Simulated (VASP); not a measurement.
# MnS (F-43m) in VASP: single point with r2SCAN

Aim: the single point of MnS with r2SCAN.

All numbers are computed with VASP 6.6.1; they aren't measurements. Logs are shortened: lines on timing, memory, paths and dates and some standing lists are left out, and cuts for length are marked.

**1. The cell of the first run**

It takes space group F-43m (No. 216, cubic). Conventional cell: a = 5.590 Å, b = 5.590 Å, c = 5.590 Å, α = 90.00°, β = 90.00°, γ = 90.00°. Mn (site symmetry -43m) has 4 S at 2.42 Å within 3.2 Å. Within 3.2 Å of S (site symmetry -43m) lie 4 Mn at 2.42 Å.

**2. Single point, r2SCAN**

File POSCAR:

```
MnS
1.0
    0.0000000000     -2.7950000000     -2.7950000000
   -5.5900000000     -2.7950000000     -2.7950000000
    0.0000000000      2.7950000000     -2.7950000000
Mn S
2 2
Direct
    0.0000000000      0.0000000000      0.0000000000
    0.0000000000      0.5000000000      0.5000000000
    0.2500000000      0.7500000000      0.5000000000
    0.2500000000      0.2500000000      0.0000000000
```

File INCAR.step1:

```
SYSTEM = MnS
PREC = Accurate
ENCUT = 520
ISMEAR = -1
SIGMA = 0.03
LREAL = .FALSE.
LASPH = .TRUE.
NELM = 100
ISYM = 0
NBANDS = 27
GGA = PE
ALGO = Normal
EDIFF = 1E-4
LWAVE = .TRUE.
LCHARG = .FALSE.
```

File INCAR.step2:

```
SYSTEM = MnS
PREC = Accurate
ENCUT = 520
EDIFF = 1E-6
ISMEAR = -1
SIGMA = 0.03
LREAL = .FALSE.
LASPH = .TRUE.
NELM = 100
ALGO = Normal
ISIF = 2
LWAVE = .FALSE.
LCHARG = .TRUE.
METAGGA = R2SCAN
LMIXTAU = .TRUE.
LELF = .TRUE.
LVHAR = .TRUE.
ISYM = 0
NBANDS = 27
ISTART = 1
```

File KPOINTS:

```
Automatic mesh
0
G
  7 4 6
  0 0 0
```

Potentials or basis: VASP PAW PBE potentials, release 64 (Mn_pv, S).

Run with:

```
cat potpaw_PBE.64/Mn_pv/POTCAR potpaw_PBE.64/S/POTCAR > POTCAR
cp INCAR.step1 INCAR
mpirun -np 1 vasp_std > vasp.out
cp INCAR.step2 INCAR
mpirun -np 1 vasp_std > vasp.out
```

OUTCAR:

```text
SYSTEM = MnS
   PREC = Accurate
   ENCUT = 520
   EDIFF = 1E-6
   ISMEAR = -1
   LREAL = .FALSE.
   LASPH = .TRUE.
   NELM = 100
   ISIF = 2
   METAGGA = R2SCAN
   ISYM = 0
   ISTART = 1

 ion  position               nearest neighbor table
   1  0.000  0.000  0.000-   3 2.42   4 2.42   3 2.42   4 2.42
   2  0.000  0.500  0.500-   3 2.42   4 2.42   4 2.42   3 2.42
   3  0.250  0.750  0.500-   2 2.42   1 2.42   2 2.42   1 2.42
   4  0.250  0.250  0.000-   1 2.42   1 2.42   2 2.42   2 2.42

IMPORTANT INFORMATION: All symmetrisations will be switched off!
NOSYMM: (Re-)initialisation of all symmetry stuff for point group C_1.

----------------------------------------------------------------------------------------

                                     Primitive cell

  volume of cell :      87.3384

  direct lattice vectors                    reciprocal lattice vectors
     0.000000000 -2.795000000 -2.795000000     0.178890877 -0.178890877 -0.178890877
    -5.590000000 -2.795000000 -2.795000000    -0.178890877  0.000000000  0.000000000
     0.000000000  2.795000000 -2.795000000     0.000000000  0.178890877 -0.178890877

  length of vectors
     3.952726907  6.846323831  3.952726907     0.309848087  0.178890877  0.252989904

  position of ions in fractional coordinates (direct lattice)
     0.000000000  0.000000000  0.000000000
     0.000000000  0.500000000  0.500000000
     0.250000000  0.750000000  0.500000000
     0.250000000  0.250000000  0.000000000

  ion indices of the primitive-cell ions
   primitive index   ion index
                 1           1
                 2           2
                 3           3
                 4           4

----------------------------------------------------------------------------------------

 KPOINTS: Automatic mesh

Automatic generation of k-mesh.
 Grid dimensions read from file:
 generate k-points for:    7    4    6

 Generating k-lattice:

  Cartesian coordinates                     Fractional coordinates (reciprocal lattice)
     0.025555840 -0.025555840 -0.025555840     0.142857143  0.000000000  0.000000000
    -0.044722719  0.000000000  0.000000000     0.000000000  0.250000000  0.000000000
     0.000000000  0.029815146 -0.029815146     0.000000000  0.000000000  0.166666667

  Length of vectors
     0.044264012  0.044722719  0.042164984

  Shift w.r.t. Gamma in fractional coordinates (k-lattice)
[... 72 lines left out ...]
   ENCUT  =  520.0 eV  38.22 Ry    6.18 a.u.   7.35 12.73  7.35*2*pi/ulx,y,z
   NELM   =    100;   NELMIN=  2; NELMDL=  0     # of ELM steps
   EDIFF  = 0.1E-05   stopping-criterion for ELM
   LREAL  =      F    real-space projection
   EDIFFG = 0.1E-04   stopping-criterion for IOM
   NSW    =      0    number of steps for IOM
   IBRION =     -1    ionic relax: 0-MD 1-quasi-New 2-CG
   NFREE  =      0    steps in history (QN), initial steepest desc. (CG)
   ISIF   =      2    stress and relaxation
   ISYM   =      0    0-nonsym 1-usesym 2-fastsym
   POTIM  = 0.5000    time-step for ionic-motion
   TEBEG  =    0.0;   TEEND  =   0.0 temperature during run
   PSTRESS=    0.0 pullay stress
   NELECT =      38.0000    total number of electrons
   NUPDOWN=      -1.0000    fix difference up-down
   EMIN   =  10.00;   EMAX   =-10.00  energy-range for DOS
   EFERMI =   0.00;   METHOD = LEGACY
   ISMEAR =    -1;   SIGMA  =   0.03  broadening in eV -4-tet -1-fermi 0-gaus
   EFERMI_NEDOS =   21; number of points for ismear=-14 and -15
   IALGO  =     38    algorithm
   IMIX   =      4    mixing-type and parameters
     AMIX     =   0.40;   BMIX     =  1.00
     AMIX_MAG =   1.60;   BMIX_MAG =  1.00
  volume/ion in A,a.u.               =      21.83       147.35
  Fermi-wavevector in a.u.,A,eV,Ry     =   1.240512  2.344227 20.937590  1.538869
  Thomas-Fermi vector in A             =   2.374949
   LORBIT       =      0    0 simple, 1 ext, 2 COOP (PROOUT), +10 PAW based schemes
   METAGGA = R2SCAN    functional components
   LHFCALC =     F    Hartree Fock is set to
   AEXX    =    0.0000 exact exchange contribution
   IVDW    =     0    specifies the selected vdW correction
   LEPSILON=     F    determine dielectric tensor
   LRPA    =     F    only Hartree local field effects (RPA)
 non-spin polarized calculation
  energy-cutoff  :      520.00
  volume of cell :       87.34
 maximum number of plane-waves:      2405
 NGX is ok and might be reduce to    30
   NGX = 15   NGY = 25   NGZ = 15

 number of electron      37.9999995 magnetization

 Free energy of the ion-electron system (eV)
  ---------------------------------------------------
  ext. energy  EPLUGINS =         0.00000000
  ---------------------------------------------------
  free energy    TOTEN  =       -43.90280786 eV

  energy without entropy =      -43.89023363  energy(sigma->0) =      -43.89652074

 E-fermi :   3.8103     XC(G=0): -10.0023

 val. band max:        3.8033631027   @ k =   0.0000   0.5000   0.5000
 cond. band min:       3.8183625577   @ k =   0.4286   0.2500   0.3333
 fundamental gap:      0.0149994549
 Fermi energy:         3.8102649759

 k-point     1 :       0.0000    0.0000    0.0000
  band No.  band energies     occupation
      1     -45.6992      2.00000
      2     -45.6975      2.00000
      3     -45.6954      2.00000
      4     -45.6911      2.00000
      5     -45.6868      2.00000
      6     -45.6851      2.00000
[... 709 lines left out ...]
     26       9.1164      0.00000
     27      10.4050      0.00000

 [... further k-points ...]

------------------------ aborting loop because EDIFF is reached ----------------------------------------

  FORCE on cell =-STRESS in cart. coord.  units (eV):
  Direction    XX          YY          ZZ          XY          YZ          ZX
  --------------------------------------------------------------------------------------
  -------------------------------------------------------------------------------------
  Total      -11.8229319    -11.7559900    -11.7557074      0.0010433     -0.0303429      0.0010351
  in kB     -216.8854125   -215.6573980   -215.6522144      0.0191395     -0.5566247      0.0189874
  external PRESSURE =    -216.0650083 kB  Pullay stress =       0.0000000 kB

 VOLUME and BASIS-vectors are now :
 -----------------------------------------------------------------------------
  energy-cutoff  :      520.00
  volume of cell :       87.34
      direct lattice vectors                 reciprocal lattice vectors
     0.000000000 -2.795000000 -2.795000000     0.178890877 -0.178890877 -0.178890877
    -5.590000000 -2.795000000 -2.795000000    -0.178890877  0.000000000  0.000000000
     0.000000000  2.795000000 -2.795000000     0.000000000  0.178890877 -0.178890877

 POSITION                                       TOTAL-FORCE (eV/Angst)
 -----------------------------------------------------------------------------------
      0.00000      0.00000      0.00000         0.001948     -0.020522     -0.020540
     -2.79500      0.00000     -2.79500         0.001933     -0.020520     -0.020539
     -4.19250     -1.39750     -4.19250        -0.001940      0.020521      0.020539
     -1.39750     -1.39750     -1.39750        -0.001941      0.020521      0.020540
 -----------------------------------------------------------------------------------
    total drift:                               -0.024576     -0.019523     -0.019522

  FREE ENERGIE OF THE ION-ELECTRON SYSTEM (eV)
  ---------------------------------------------------
  free  energy   TOTEN  =       -43.9028078609 eV

  energy  without entropy=      -43.8902336286  energy(sigma->0) =      -43.89652074
```

Run time: 12 min. Hardware: 1 thread of Oxide Virtual Turin-like, shared host; peak memory 0.29 GiB.

Results:

- Free energy: -43.9028 eV
- Pressure: -21.6 GPa
- Band gap on the k mesh: zero (band 19 reaches 5.01 eV, above the bottom of band 20 at 3.42 eV)

Levels at points of the mesh, in eV from the Fermi level:
```
           k point  band 17  band 18  band 19  band 20  band 21  band 22
(0.00, 0.00, 0.00)    -0.59    -0.45    -0.43     0.38     0.38     2.24
(0.00, 0.50, 0.00)    -0.59    -0.59     1.20     1.20     1.21     1.21
(0.00, 0.00, 0.50)    -0.53    -0.53     0.13     0.13     0.69     0.69
(0.00, 0.50, 0.50)    -0.54    -0.54    -0.01    -0.01     1.24     1.24
```

Caveat: the PAW data sets were made with another functional, which shifts forces and pressure a little; the run has no spin polarisation; semilocal functionals often make such compounds metallic where correlation or magnetic order opens a gap, which also shifts bond lengths. With open d or f shells a metallic result of r2SCAN can be an artefact of self-interaction; +U or a hybrid may open a gap.
